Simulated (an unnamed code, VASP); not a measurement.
## Two plane-wave programs on KI

File INCAR:

```
SYSTEM = KI
ALGO = Normal
EDIFF = 1E-7
EDIFFG = -0.005
ENCUT = 600
GGA = PE
IBRION = 2
ISIF = 3
ISMEAR = -1
LASPH = .True.
LCHARG = .False.
LREAL = .False.
LWAVE = .False.
NELM = 100
NSW = 100
PREC = Accurate
SIGMA = 0.05
```

KPOINTS

```
k-points
0
Gamma
  8 8 5
  0 0 0
```

Contents of POSCAR:

```
KI
1.0
    4.5558582445      0.0000000000      0.0000000000
   -2.2779291223      3.9454889758      0.0000000000
    0.0000000000      0.0000000000      7.4260489385
K I
2 2
Direct
    0.3333333333      0.6666666667      0.0000000000
    0.6666666667      0.3333333333      0.5000000000
    0.3333333333      0.6666666667      0.3760000000
    0.6666666667      0.3333333333      0.8760000000
```

Input for the unnamed code:

```yaml
crystal:
  lattice:
    - [4.5558582445, 0.0, 0.0]
    - [-2.2779291223, 3.9454889758, 0.0]
    - [0.0, 0.0, 7.4260489385]
  atoms:
    - { symbol: K, position: [0.3333333333, 0.6666666667, 0.0] }
    - { symbol: K, position: [0.6666666667, 0.3333333333, 0.5] }
    - { symbol: I, position: [0.3333333333, 0.6666666667, 0.376] }
    - { symbol: I, position: [0.6666666667, 0.3333333333, 0.876] }
kpoints:
  mp_grid: { grid: [8, 8, 5] }
scf:
  occupations: { method: fermi_dirac, width: 0.05 }
hamiltonian:
  xc: pbe
  pseudopotentials: { kind: paw }
output:
  forces: true
  stress: true
  write_density: true
  write_potential: true
  elf: true
  volumetric_format: npy
relax:
  f_tol: 0.005
  max_steps: 80
  cell: {}
```

Alike in both runs: task relaxation of cell and atoms; functional PBE; k mesh 8 × 8 × 5; occupations fermi-dirac, width 0.05 eV; no spin polarisation.

```csv
,VASP,unnamed code
version,VASP 6.6.1,unnamed code
potentials or method,"VASP PAW PBE potentials, release 64 (K_sv, I)","PAW with the unnamed code's default frozen-core files, scalar-relativistic"
plane-wave cutoff (eV),600,420
valence electrons in the cell,32,52
```

The unnamed code gave:

| Quantity | Value |
| --- | --- |
| gap on the k mesh at the Fermi level, each at its own relaxed structure (eV) | 3.75 |
| relaxed volume (Å³/atom) | 57.09 |
| relaxed cell length with the largest relative difference (Å) | 7.119 |

Question: Estimate VASP's values.

Answer: gap on the k mesh at the Fermi level, each at its own relaxed structure (eV): 3.75; relaxed volume (Å³/atom): 57.16; relaxed cell length with the largest relative difference (Å): 7.125.

VASP's potentials hold 32 valence electrons a cell and the unnamed code's 52, so a difference there can come from the potentials and not from the codes. The unnamed code's warnings: xc potential rough in thin density.

Neither program's run includes spin-orbit coupling. Noted on VASP's run: the volume moved by over 15 %.

Cost of the runs:

- unnamed code: 165 s of wall time on 1 thread (processor not recorded), started by `dft run input.yaml --threads 1 --pin off --max-ram 3072MiB --backend cpu --events-out ev --progress --plain --runs-dir out`.

Each time is that of a single run on a shared host, so it is rough. The unnamed code's time covers its whole relaxation, of 21 steps. The unnamed code was a development build.
